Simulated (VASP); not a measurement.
# LiNbO3 (P1) in VASP: further runs, part 2 of 2

VASP 6.6.1. Earlier steps stand in the parts before.

### 3 Single point, LDA

INCAR

```
SYSTEM = LiNbO3
ALGO = Normal ; EDIFF = 1E-7
ENCUT = 520 ; ISIF = 2
ISMEAR = 0 ; LASPH = .TRUE.
LCHARG = .FALSE. ; LREAL = .FALSE.
LWAVE = .FALSE. ; NBANDS = 45
NELM = 60 ; PREC = Accurate
SIGMA = 0.05
```

KPOINTS

```
k-points
0
G
  6 6 6
  0 0 0
```

POSCAR

```
LiNbO3
1.0
    2.5728411514      1.4854305313      4.6197926500
   -2.5728411514      1.4854305313      4.6197926500
    0.0000000000     -2.9708610626      4.6197926500
Li Nb O
2 2 6
Direct
    0.3567148649      0.3567148649      0.3567148649
    0.6432851351      0.6432851351      0.6432851351
    0.0846226769      0.1709558035      0.1332647522
    0.7963894953      0.8827226219      0.8450315706
    0.5602157378      0.9564037177      0.2200141155
    0.2200141155      0.5602157378      0.9564037177
    0.9564037177      0.2200141155      0.5602157378
    0.4397842622      0.0435962823      0.7799858845
    0.7799858845      0.4397842622      0.0435962823
    0.0435962823      0.7799858845      0.4397842622
```

Potentials or basis: VASP PAW LDA potentials, release 64 (Li_sv, Nb_sv, O).

Launch:

```console
cat potpaw_LDA.64/Li_sv/POTCAR potpaw_LDA.64/Nb_sv/POTCAR potpaw_LDA.64/O/POTCAR > POTCAR
mpirun -np 1 vasp_std > vasp.out
```

OUTCAR:

```text
SYSTEM = LiNbO3
   EDIFF = 1E-7
   ENCUT = 520
   ISIF = 2
   ISMEAR = 0
   LASPH = .TRUE.
   LREAL = .FALSE.
   NELM = 60
   PREC = Accurate

 ion  position               nearest neighbor table
   1  0.357  0.357  0.357-   9 2.10   8 2.10  10 2.10   7 2.19   6 2.19   5 2.19
   2  0.643  0.643  0.643-   6 2.10   5 2.10   7 2.10  10 2.19   9 2.19   8 2.19   4 2.75
   3  0.085  0.171  0.133-   9 1.60  10 1.89   8 1.95   7 2.17   6 2.17   5 2.40   4 3.04   4 3.04
                             4 3.04
   4  0.796  0.883  0.845-   8 1.80   5 1.85   7 1.92   9 2.07  10 2.07   6 2.16   2 2.75   3 3.04
                             3 3.04   3 3.04
   5  0.560  0.956  0.220-   4 1.85   2 2.10   1 2.19   3 2.40
   6  0.220  0.560  0.956-   2 2.10   4 2.16   3 2.17   1 2.19
   7  0.956  0.220  0.560-   4 1.92   2 2.10   3 2.17   1 2.19
   8  0.440  0.044  0.780-   4 1.80   3 1.95   1 2.10   2 2.19
   9  0.780  0.440  0.044-   3 1.60   4 2.07   1 2.10   2 2.19
  10  0.044  0.780  0.440-   3 1.89   4 2.07   1 2.10   2 2.19

  LATTYP: Found a trigonal (rhomboedric) cell.
 ALAT       =     5.4925858739
 COS(alpha) =     0.5611640167

  Lattice vectors:

 A1 = (   2.5728411514,   1.4854305313,   4.6197926500)
 A2 = (  -2.5728411514,   1.4854305313,   4.6197926500)
 A3 = (   0.0000000000,  -2.9708610626,   4.6197926500)

Analysis of symmetry for initial positions (statically):
=====================================================================
 Subroutine PRICEL returns:
 Original cell was already a primitive cell.

 Routine SETGRP: Setting up the symmetry group for a
 trigonal (rhombohedral) supercell.

 Subroutine GETGRP returns: Found  1 space group operations
 (whereof  1 operations were pure point group operations)
 out of a pool of 12 trial point group operations.

The static configuration has the point symmetry C_1 .

Analysis of symmetry for dynamics (positions and initial velocities):
=====================================================================
 Subroutine PRICEL returns:
[... 154 lines left out ...]
   LEPSILON=     F    determine dielectric tensor
   LRPA    =     F    only Hartree local field effects (RPA)
 non-spin polarized calculation
 Gauss-broadening in eV      SIGMA  =   0.05
  energy-cutoff  :      520.00
  volume of cell :      105.93
 maximum number of plane-waves:      2892
 NGX is ok and might be reduce to    42
   NGX = 21   NGY = 21   NGZ = 21

 number of electron      67.9999995 magnetization

 Free energy of the ion-electron system (eV)
  ---------------------------------------------------
  ext. energy  EPLUGINS =         0.00000000
  ---------------------------------------------------
  free energy    TOTEN  =       -84.35257972 eV

  energy without entropy =      -84.35257972  energy(sigma->0) =      -84.35257972

 E-fermi :   4.4362     XC(G=0): -11.2930

 val. band max:        4.0640425984   @ k =   0.0000   0.0000   0.0000
 cond. band min:       6.6584582570   @ k =   0.0000   0.0000   0.5000
 fundamental gap:      2.5944156587
 Fermi energy:         4.4361590511

 k-point     1 :       0.0000    0.0000    0.0000
  band No.  band energies     occupation
      1     -50.5860      2.00000
      2     -50.2051      2.00000
      3     -38.1528      2.00000
      4     -37.9923      2.00000
      5     -28.2724      2.00000
      6     -27.1452      2.00000
[... 1141 lines left out ...]
     44      12.4017      0.00000
     45      12.8248      0.00000

 [... further k-points ...]

------------------------ aborting loop because EDIFF is reached ----------------------------------------

  FORCE on cell =-STRESS in cart. coord.  units (eV):
  Direction    XX          YY          ZZ          XY          YZ          ZX
  --------------------------------------------------------------------------------------
  -------------------------------------------------------------------------------------
  Total       18.8066409      0.0338954      1.8572815     -1.6958920     -1.4238802      8.4736975
  in kB      284.4348194      0.5126401     28.0898391    -25.6489573    -21.5350047    128.1576344
  external PRESSURE =     104.3457662 kB  Pullay stress =       0.0000000 kB

 VOLUME and BASIS-vectors are now :
 -----------------------------------------------------------------------------
  energy-cutoff  :      520.00
  volume of cell :      105.93
      direct lattice vectors                 reciprocal lattice vectors
     2.572841151  1.485430531  4.619792650     0.194337688  0.112200916  0.072153310
    -2.572841151  1.485430531  4.619792650    -0.194337688  0.112200916  0.072153310
     0.000000000 -2.970861063  4.619792650     0.000000000 -0.224401833  0.072153310

 POSITION                                       TOTAL-FORCE (eV/Angst)
 -----------------------------------------------------------------------------------
      0.00000      0.00000      4.94385        -0.436083     -0.064280     -0.902618
      0.00000      0.00000      8.91553        -0.200898      0.120862     -0.946959
     -0.22212     -0.01627      1.79638        11.718808     -0.901401      8.667245
     -0.22212     -0.01627     11.66102         3.449242      1.100763      6.870082
     -1.01933      1.59920      8.02289         0.294080      0.192724     -0.357968
     -0.87528     -1.68237      8.02289        -0.818960     -0.793579     -2.228969
      1.89461      0.08316      8.02289        -0.410407     -0.237645     -1.187750
      1.01933     -1.59920      5.83649        -2.714083      0.231211     -3.322953
      0.87528      1.68237      5.83649       -10.722961      0.504265     -5.649971
     -1.89461     -0.08316      5.83649        -0.158738     -0.152919     -0.940139
 -----------------------------------------------------------------------------------
    total drift:                               -0.000276     -0.000020     -0.000106

  FREE ENERGIE OF THE ION-ELECTRON SYSTEM (eV)
  ---------------------------------------------------
  free  energy   TOTEN  =       -84.3525797153 eV

  energy  without entropy=      -84.3525797153  energy(sigma->0) =      -84.35257972
```

stdout:

```text
POSCAR found type information on POSCAR LiNbO
 POSCAR found :  3 types and      10 ions
 scaLAPACK will be used
 LDA part: xc-table for (Slater(with rela. corr.)+CA(PZ))
 , standard interpolation
 POSCAR, INCAR and KPOINTS ok, starting setup
 FFT: planning ... GRIDC
 FFT: planning ... GRID_SOFT
 FFT: planning ... GRID
 WAVECAR not read
 entering main loop
```

Run time: 14 min. Hardware: 1 thread of Intel Xeon Platinum 8259CL at 2.50GHz (Skylake/Cascade Lake), shared host; peak memory 0.51 GiB.

Results:

* Free energy: -84.3526 eV
* Largest force: 14.604 eV/Å
* Band gap on the k mesh: 2.59 eV (least direct gap 2.67 eV)

Forces in eV/Å, atoms in the order of the input:
```
Li   -0.436  -0.064  -0.903
Li   -0.201   0.121  -0.947
Nb   11.719  -0.901   8.667
Nb    3.449   1.101   6.870
O     0.294   0.193  -0.358
O    -0.819  -0.794  -2.229
O    -0.410  -0.238  -1.188
O    -2.714   0.231  -3.323
O   -10.723   0.504  -5.650
O    -0.159  -0.153  -0.940
```

Caveat: the cell differs from its parent crystal (all Nb atoms moved -0.300 Å, as atom 3 towards its neighbour atom 5 (O) at 2.098 Å); the cutoff is under 1.25 times the usual one of these potentials, so pressure, stress and relaxed cells hold a basis-set (Pulay) error; forces of over 1 eV/Å act on the atoms, so gaps and moduli don't describe the material at rest. A k mesh can miss the band edges.
